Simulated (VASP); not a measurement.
# Ga4AsP3 (P1) in VASP: settings compared

Ga4AsP3 is run at these levels: PBEsol, HSE06; tasks: relaxation of volume and atoms at fixed shape, single point.

Program: VASP 6.6.1. These are calculated values, not measurements. Logs are shortened: lines on timing, memory, paths and dates and some standing lists are left out, and cuts for length are marked.

**1. The cell of the first run**

The typed cell holds 64 atoms: a = 10.988 Å, b = 10.988 Å, c = 10.988 Å, α = 90.00°, β = 90.00°, γ = 90.00°.

**2. Relaxation of volume and atoms at fixed shape, PBEsol**

Input file INCAR:

```
ALGO = Normal
EDIFF = 1E-7
EDIFFG = -0.03
ENCUT = 600
GGA = PS
IBRION = 2
ISIF = 8
ISMEAR = -1
LASPH = True
LCHARG = False
LREAL = Auto
LUSENCCL = False
LWAVE = False
NELM = 60
NSW = 100
PREC = Accurate
SIGMA = 0.05
```

Input file KPOINTS:

```
Automatic mesh
0
Gamma
  1 1 1
  0.5 0.5 0.5
```

Input file POSCAR:

```
Ga4AsP3
1.0
   10.9877320000      0.0000000000      0.0000000000
    0.0000000000     10.9877320000      0.0000000000
    0.0000000000      0.0000000000     10.9877320000
Ga P As
32 24 8
Direct
    0.0001980000      0.0002020000      0.0020930000
    0.0008680000      0.9959060000      0.4992970000
    0.0011000000      0.4976740000      0.0006620000
    0.0012050000      0.4984780000      0.5010920000
    0.5036330000      0.9961500000      0.0005720000
    0.4984120000      0.0005850000      0.5018520000
    0.4991920000      0.5014140000      0.0000860000
    0.4995540000      0.5018320000      0.4998810000
    0.2483260000      0.2501020000      0.0009150000
    0.2540770000      0.2504570000      0.5034340000
    0.2499960000      0.7491780000      0.9966260000
    0.2483460000      0.7492270000      0.5008970000
    0.7494430000      0.2521480000      0.9969940000
    0.7521070000      0.2491750000      0.5009700000
    0.7512060000      0.7508630000      0.0008890000
    0.7486500000      0.7485990000      0.4993890000
    0.2511200000      0.9995330000      0.2475250000
    0.2524980000      0.9993700000      0.7476740000
    0.2553050000      0.5019790000      0.2537860000
    0.2511530000      0.4998930000      0.7500730000
    0.7469210000      0.9982680000      0.2487770000
    0.7479070000      0.9977650000      0.7473000000
    0.7510820000      0.5013330000      0.2511110000
    0.7503640000      0.4987020000      0.7501810000
    0.0033690000      0.2521070000      0.2531750000
    0.0020930000      0.2496160000      0.7520280000
    0.9989810000      0.7488490000      0.2476900000
    0.0016960000      0.7510000000      0.7518220000
    0.5014170000      0.2512480000      0.2516640000
    0.5003070000      0.2492130000      0.7491130000
    0.5014360000      0.7535770000      0.2550050000
    0.4980210000      0.7516300000      0.7509410000
    0.1246330000      0.1230660000      0.1262260000
    0.1269250000      0.1240320000      0.6234550000
    0.1273930000      0.6252330000      0.1270090000
    0.6254510000      0.1225810000      0.1247490000
    0.6226510000      0.1213720000      0.6256300000
    0.6234260000      0.6233620000      0.1265670000
    0.6262980000      0.6257200000      0.6236200000
    0.3760490000      0.3725460000      0.1234840000
    0.3778940000      0.3749620000      0.6231700000
    0.3741370000      0.8734360000      0.6264570000
    0.8748550000      0.3743740000      0.1237720000
    0.8754440000      0.8753350000      0.1280260000
    0.8753630000      0.8755180000      0.6255090000
    0.3737270000      0.1259790000      0.3768830000
    0.3747950000      0.1276780000      0.8763420000
    0.3755450000      0.6263250000      0.3748780000
    0.8727610000      0.1258550000      0.3743670000
    0.8745460000      0.6232870000      0.3778940000
    0.1273630000      0.3742590000      0.3737670000
    0.1254760000      0.8755470000      0.3754190000
    0.1246280000      0.8736630000      0.8728220000
    0.6271600000      0.3760850000      0.3765360000
    0.6274420000      0.8736690000      0.3758570000
    0.6273350000      0.8749240000      0.8723620000
    0.1255710000      0.6239880000      0.6272900000
    0.3756370000      0.8764370000      0.1232960000
    0.8704580000      0.3745780000      0.6259600000
    0.3767690000      0.6263510000      0.8772780000
    0.8738450000      0.1243870000      0.8773170000
    0.8749010000      0.6261290000      0.8778780000
    0.1242110000      0.3754370000      0.8735450000
    0.6250830000      0.3748270000      0.8749390000
```

Potentials or basis: VASP PAW PBE potentials, release 64 (Ga_d, P, As).

Started as:

```
> cat potpaw_PBE.64/Ga_d/POTCAR potpaw_PBE.64/P/POTCAR potpaw_PBE.64/As/POTCAR > POTCAR
> mpirun -np 1 vasp_std > vasp.out
```

OUTCAR:

```text
EDIFF = 1E-7
   EDIFFG = -0.03
   ENCUT = 600
   GGA = PS
   IBRION = 2
   ISIF = 8
   ISMEAR = -1
   LASPH = True
   LREAL = Auto
   NELM = 60
   NSW = 100
   PREC = Accurate

 ion  position               nearest neighbor table
   1  0.000  0.000  0.002-  33 2.36  61 2.38  44 2.38  53 2.41
   2  0.001  0.996  0.499-  52 2.34  45 2.36  34 2.40  49 2.43
   3  0.001  0.498  0.001-  63 2.36  43 2.36  62 2.39  35 2.41
   4  0.001  0.498  0.501-  50 2.38  57 2.39  51 2.40  59 2.41
   5  0.504  0.996  0.001-  58 2.35  36 2.36  56 2.37  47 2.44
   6  0.498  0.001  0.502-  37 2.34  46 2.38  42 2.39  55 2.42
[... 56 lines left out ...]
  63  0.124  0.375  0.874-  26 2.34   3 2.36  20 2.38   9 2.39
  64  0.625  0.375  0.875-  13 2.34  24 2.37  30 2.39   7 2.40

  LATTYP: Found a simple cubic cell.
 ALAT       =    10.9877320000

  Lattice vectors:

 A1 = (  10.9877320000,   0.0000000000,   0.0000000000)
 A2 = (   0.0000000000,  10.9877320000,   0.0000000000)
 A3 = (   0.0000000000,   0.0000000000,  10.9877320000)

Analysis of symmetry for initial positions (statically):
=====================================================================
 Subroutine PRICEL returns:
 Original cell was already a primitive cell.

 Routine SETGRP: Setting up the symmetry group for a
 simple cubic supercell.

 Subroutine GETGRP returns: Found  1 space group operations
 (whereof  1 operations were pure point group operations)
 out of a pool of 48 trial point group operations.

The static configuration has the point symmetry C_1 .

Analysis of symmetry for dynamics (positions and initial velocities):
=====================================================================
 Subroutine PRICEL returns:
 Original cell was already a primitive cell.

 Routine SETGRP: Setting up the symmetry group for a
 simple cubic supercell.

 Subroutine GETGRP returns: Found  1 space group operations
 (whereof  1 operations were pure point group operations)
 out of a pool of 48 trial point group operations.

The dynamic configuration has the point symmetry C_1 .

 Subroutine INISYM returns: Found  1 space group operations
 (whereof  1 operations are pure point group operations),
 and found     1 'primitive' translations

----------------------------------------------------------------------------------------

                                     Primitive cell

  volume of cell :    1326.5517

  direct lattice vectors                    reciprocal lattice vectors
    10.987732000  0.000000000  0.000000000     0.091010593  0.000000000  0.000000000
     0.000000000 10.987732000  0.000000000     0.000000000  0.091010593  0.000000000
     0.000000000  0.000000000 10.987732000     0.000000000  0.000000000  0.091010593

  length of vectors
    10.987732000 10.987732000 10.987732000     0.091010593  0.091010593  0.091010593

  position of ions in fractional coordinates (direct lattice)
     0.000198000  0.000202000  0.002093000
     0.000868000  0.995906000  0.499297000
     0.001100000  0.497674000  0.000662000
     0.001205000  0.498478000  0.501092000
     0.503633000  0.996150000  0.000572000
     0.498412000  0.000585000  0.501852000
[... 56 lines left out ...]
     0.124211000  0.375437000  0.873545000
     0.625083000  0.374827000  0.874939000

  ion indices of the primitive-cell ions
   primitive index   ion index
                 1           1
                 2           2
                 3           3
                 4           4
                 5           5
                 6           6
[... 56 lines left out ...]
                63          63
                64          64

----------------------------------------------------------------------------------------

 KPOINTS: Automatic mesh

Automatic generation of k-mesh.
 Grid dimensions read from file:
 generate k-points for:    1    1    1

 Generating k-lattice:

  Cartesian coordinates                     Fractional coordinates (reciprocal lattice)
     0.091010593  0.000000000  0.000000000     1.000000000  0.000000000  0.000000000
[... 43 lines left out ...]
   IMIX   =      4    mixing-type and parameters
     AMIX     =   0.40;   BMIX     =  1.00
     AMIX_MAG =   1.60;   BMIX_MAG =  1.00
  volume/ion in A,a.u.               =      20.73       139.88
  Fermi-wavevector in a.u.,A,eV,Ry     =   1.239674  2.342645 20.909330  1.536792
  Thomas-Fermi vector in A             =   2.374147
   LORBIT       =      0    0 simple, 1 ext, 2 COOP (PROOUT), +10 PAW based schemes
   GGA     = PS    functional components
   LHFCALC =     F    Hartree Fock is set to
   AEXX    =    0.0000 exact exchange contribution
   IVDW    =     0    specifies the selected vdW correction
   LEPSILON=     F    determine dielectric tensor
   LRPA    =     F    only Hartree local field effects (RPA)
 conjugate gradient relaxation of ions
 non-spin polarized calculation
  energy-cutoff  :      600.00
  volume of cell :     1326.55
 maximum number of plane-waves:     44216
 NGX is ok and might be reduce to    90

--------------------------------------- Ionic step        1  -------------------------------------------

 number of electron     575.9999989 magnetization

 Free energy of the ion-electron system (eV)
  ---------------------------------------------------
  ext. energy  EPLUGINS =         0.00000000
  ---------------------------------------------------
  free energy    TOTEN  =      -305.09016663 eV

  energy without entropy =     -305.09016663  energy(sigma->0) =     -305.09016663

------------------------ aborting loop because EDIFF is reached ----------------------------------------

  FORCE on cell =-STRESS in cart. coord.  units (eV):
  Direction    XX          YY          ZZ          XY          YZ          ZX
  --------------------------------------------------------------------------------------
  -------------------------------------------------------------------------------------
  Total        4.2427367      4.2471715      4.0473711     -0.2490524      1.1618304      0.1505368
  in kB        5.1242758      5.1296320      4.8883178     -0.3007996      1.4032309      0.1818148
  external PRESSURE =       5.0474085 kB  Pullay stress =       0.0000000 kB
[... 275 lines left out ...]
  FREE ENERGIE OF THE ION-ELECTRON SYSTEM (eV)
  ---------------------------------------------------
  free  energy   TOTEN  =      -305.8300496570 eV

  energy  without entropy=     -305.8300496553  energy(sigma->0) =     -305.83004966

[... ionic steps 4 to 7 ...]

--------------------------------------- Ionic step        8  -------------------------------------------

 number of electron     575.9999941 magnetization

------------------------ aborting loop because EDIFF is reached ----------------------------------------
[... 191 lines left out ...]
--------------------------------------- Ionic step       10  -------------------------------------------

 number of electron     575.9999937 magnetization

 Free energy of the ion-electron system (eV)
  ---------------------------------------------------
  ext. energy  EPLUGINS =         0.00000000
  ---------------------------------------------------
  free energy    TOTEN  =      -306.02833538 eV

  energy without entropy =     -306.02833537  energy(sigma->0) =     -306.02833538

 E-fermi :   5.0816     XC(G=0):  -9.9448

 val. band max:        3.9626902333   @ k =   0.5000   0.5000   0.5000
 cond. band min:       6.2310899520   @ k =   0.5000   0.5000   0.5000
 fundamental gap:      2.2683997187
 Fermi energy:         5.0815656970

 k-point     1 :       0.5000    0.5000    0.5000
  band No.  band energies     occupation
      1     -10.3443      2.00000
      2     -10.3430      2.00000
      3     -10.3420      2.00000
      4     -10.3404      2.00000
      5     -10.3387      2.00000
      6     -10.3382      2.00000
[... 292 lines left out ...]
    299       6.5538      0.00000
    300       6.5659      0.00000
 [bands above 300 left out]

------------------------ aborting loop because EDIFF is reached ----------------------------------------

  FORCE on cell =-STRESS in cart. coord.  units (eV):
  Direction    XX          YY          ZZ          XY          YZ          ZX
  --------------------------------------------------------------------------------------
  -------------------------------------------------------------------------------------
  Total        0.1444599      0.1622452      0.2083526     -0.0130616     -0.0067934      0.0063966
  in kB        0.1739352      0.1953494      0.2508645     -0.0157267     -0.0081795      0.0077017
  external PRESSURE =       0.2067164 kB  Pullay stress =       0.0000000 kB
[... 79 lines left out ...]
  FREE ENERGIE OF THE ION-ELECTRON SYSTEM (eV)
  ---------------------------------------------------
  free  energy   TOTEN  =      -306.0283353768 eV

  energy  without entropy=     -306.0283353749  energy(sigma->0) =     -306.02833538

 reached required accuracy - stopping structural energy minimisation
```

Run time: 22 min. Hardware: 1 × NVIDIA H100 80GB with 1 thread of AMD EPYC 7R13 (Zen 3), shared host; peak memory 2.2 GiB.

What came out:

```
Free energy                           : -306.0283 eV
Relaxed volume                        : 20.79 Å³/atom
Relaxed cell                          : a = 10.999 Å, b = 10.999 Å, c = 10.999 Å, α = 90.00°, β = 90.00°, γ = 90.00°
Space group after relaxing (to 0.1 Å) : P1 (No. 1)
Energy gained by relaxing             : 14.7 meV/atom
Ionic steps                           : 10
Pressure after relaxing               : 0.0 GPa
Largest force after relaxing          : 0.027 eV/Å
Band gap on the k mesh                : 2.27 eV
```

Forces in eV/Å, atoms in the order of the input:
```
Ga   0.008  0.006 -0.001
Ga   0.002  0.013  0.009
Ga   0.001  0.007 -0.012
Ga   0.000  0.021  0.002
Ga  -0.013  0.006  0.019
Ga   0.023 -0.001 -0.010
Ga  -0.001  0.003 -0.005
Ga  -0.008 -0.005  0.014
Ga   0.015 -0.002  0.003
Ga  -0.010  0.000 -0.005
Ga   0.013 -0.012  0.011
Ga   0.022 -0.001 -0.008
Ga  -0.006 -0.005  0.008
Ga   0.010  0.008  0.006
Ga   0.002 -0.002 -0.014
Ga  -0.007  0.007  0.012
Ga  -0.004 -0.014  0.008
Ga  -0.008 -0.008  0.005
Ga  -0.021  0.005 -0.004
Ga  -0.018 -0.001 -0.009
Ga   0.006  0.005  0.010
Ga  -0.001  0.004  0.013
Ga  -0.008 -0.006 -0.001
Ga  -0.001 -0.007 -0.016
Ga  -0.007 -0.018 -0.006
Ga   0.010  0.014  0.000
Ga   0.013  0.016  0.001
Ga   0.007 -0.003 -0.014
Ga  -0.004 -0.013 -0.021
Ga   0.006  0.011 -0.002
Ga  -0.008 -0.016 -0.003
Ga   0.008 -0.017 -0.001
P    0.017 -0.005  0.007
P   -0.013  0.014  0.011
P   -0.022  0.005 -0.008
P    0.012  0.001  0.012
P    0.004  0.009 -0.015
P   -0.008  0.003  0.001
P    0.007 -0.009  0.001
P    0.004  0.003  0.012
P   -0.018 -0.007  0.003
P    0.016  0.002 -0.018
P    0.006  0.001 -0.002
P   -0.005  0.009  0.004
P   -0.003  0.008  0.004
P    0.001 -0.014 -0.004
P    0.016 -0.010  0.002
P    0.003 -0.003 -0.008
P   -0.011 -0.012 -0.002
P    0.009  0.005 -0.002
P   -0.026 -0.001  0.002
P    0.013  0.006  0.017
P   -0.007 -0.016  0.015
P   -0.016 -0.019  0.008
P   -0.013 -0.002 -0.023
P   -0.016  0.017  0.003
As   0.017  0.007 -0.017
As   0.001  0.009  0.020
As  -0.006  0.008 -0.011
As  -0.008 -0.001  0.000
As   0.018  0.015  0.002
As  -0.011  0.001 -0.007
As  -0.006 -0.012 -0.005
As   0.021 -0.007  0.011
```

The path:
```csv
step,energy change (eV),largest force (eV/Å),pressure (GPa),volume (Å³)
1,0.0000,1.2790,0.50,1326.55
2,-0.7111,0.3602,-0.42,1339.13
3,-0.7399,0.4016,-0.61,1342.26
4,-0.8624,0.2590,0.20,1328.01
5,-0.8697,0.2303,0.46,1323.42
6,-0.9205,0.1339,0.04,1330.54
7,-0.9234,0.1349,-0.09,1332.59
8,-0.9344,0.0514,-0.02,1331.43
9,-0.9352,0.0566,0.00,1331.00
10,-0.9382,0.0268,0.02,1330.67
```

Final structure:
```cif
data_structure
_symmetry_space_group_name_H-M 'P 1'
_symmetry_Int_Tables_number 1
_cell_length_a 10.9991
_cell_length_b 10.9991
_cell_length_c 10.9991
_cell_angle_alpha 90.000
_cell_angle_beta 90.000
_cell_angle_gamma 90.000
_cell_volume 1330.67
loop_
_atom_site_label
_atom_site_type_symbol
_atom_site_fract_x
_atom_site_fract_y
_atom_site_fract_z
_atom_site_occupancy
Ga1 Ga 0.00288 0.99649 0.00503 1
Ga2 Ga 0.00006 0.99946 0.49894 1
Ga3 Ga 0.00040 0.49910 0.00785 1
Ga4 Ga 0.00050 0.49920 0.49246 1
Ga5 Ga 0.50400 0.00313 0.99611 1
Ga6 Ga 0.49896 0.99950 0.49916 1
Ga7 Ga 0.49987 0.50035 0.00875 1
Ga8 Ga 0.50112 0.49982 0.49919 1
Ga9 Ga 0.25414 0.24553 0.00475 1
Ga10 Ga 0.25106 0.24976 0.49937 1
Ga11 Ga 0.24336 0.75016 0.00006 1
Ga12 Ga 0.25335 0.75374 0.49658 1
Ga13 Ga 0.75125 0.25012 0.00687 1
Ga14 Ga 0.74568 0.24515 0.49601 1
Ga15 Ga 0.74624 0.75389 0.00513 1
Ga16 Ga 0.75160 0.74975 0.49897 1
Ga17 Ga 0.24782 0.00371 0.25393 1
Ga18 Ga 0.25109 0.99988 0.75004 1
Ga19 Ga 0.25202 0.49990 0.25136 1
Ga20 Ga 0.25527 0.49625 0.74660 1
Ga21 Ga 0.75046 0.99957 0.25081 1
Ga22 Ga 0.74716 0.99653 0.74569 1
Ga23 Ga 0.75077 0.49989 0.25160 1
Ga24 Ga 0.74696 0.50386 0.74746 1
Ga25 Ga 0.00076 0.24981 0.25160 1
Ga26 Ga 0.00352 0.24471 0.74703 1
Ga27 Ga 0.99966 0.74951 0.25128 1
Ga28 Ga 0.99990 0.75729 0.75050 1
Ga29 Ga 0.50030 0.24965 0.25172 1
Ga30 Ga 0.49697 0.24581 0.74664 1
Ga31 Ga 0.50374 0.74799 0.25462 1
Ga32 Ga 0.50287 0.75406 0.74674 1
P1 P 0.12484 0.12488 0.12759 1
P2 P 0.12772 0.12235 0.62239 1
P3 P 0.12518 0.62467 0.12886 1
P4 P 0.62522 0.12479 0.12715 1
P5 P 0.62281 0.12232 0.62319 1
P6 P 0.62632 0.62506 0.12926 1
P7 P 0.62448 0.62740 0.62211 1
P8 P 0.37543 0.37344 0.12867 1
P9 P 0.37739 0.37290 0.62173 1
P10 P 0.37554 0.87661 0.62427 1
P11 P 0.87550 0.37464 0.12986 1
P12 P 0.87521 0.87451 0.12794 1
P13 P 0.87475 0.87567 0.62266 1
P14 P 0.37550 0.12577 0.37606 1
P15 P 0.37514 0.12403 0.87442 1
P16 P 0.37655 0.62464 0.37582 1
P17 P 0.87541 0.12401 0.37435 1
P18 P 0.87466 0.62532 0.37372 1
P19 P 0.12740 0.37390 0.37351 1
P20 P 0.12444 0.87561 0.37451 1
P21 P 0.12523 0.87771 0.87529 1
P22 P 0.62487 0.37495 0.37424 1
P23 P 0.62658 0.87539 0.37675 1
P24 P 0.62584 0.87551 0.87404 1
As1 As 0.12567 0.62624 0.62318 1
As2 As 0.37570 0.87601 0.12568 1
As3 As 0.87404 0.37310 0.62187 1
As4 As 0.37676 0.62614 0.87573 1
As5 As 0.87467 0.12129 0.87631 1
As6 As 0.87476 0.62772 0.87825 1
As7 As 0.12745 0.37276 0.87721 1
As8 As 0.62296 0.37415 0.87636 1
```

Levels at points of the mesh, in eV from the valence-band top:
```csv
k point,band 286,band 287,band 288,band 289,band 290,band 291
"(0.50, 0.50, 0.50)",-0.06,-0.04,0.00,2.27,2.29,2.30
```

Caveat: the k points lie up to 0.57 Å⁻¹ apart in the final cell; the PAW data sets were made with another functional, which shifts forces and pressure a little; a shifted mesh leaves out Γ, where band edges can lie. A k mesh can miss the band edges.

(Continued in part 2 of 2.)
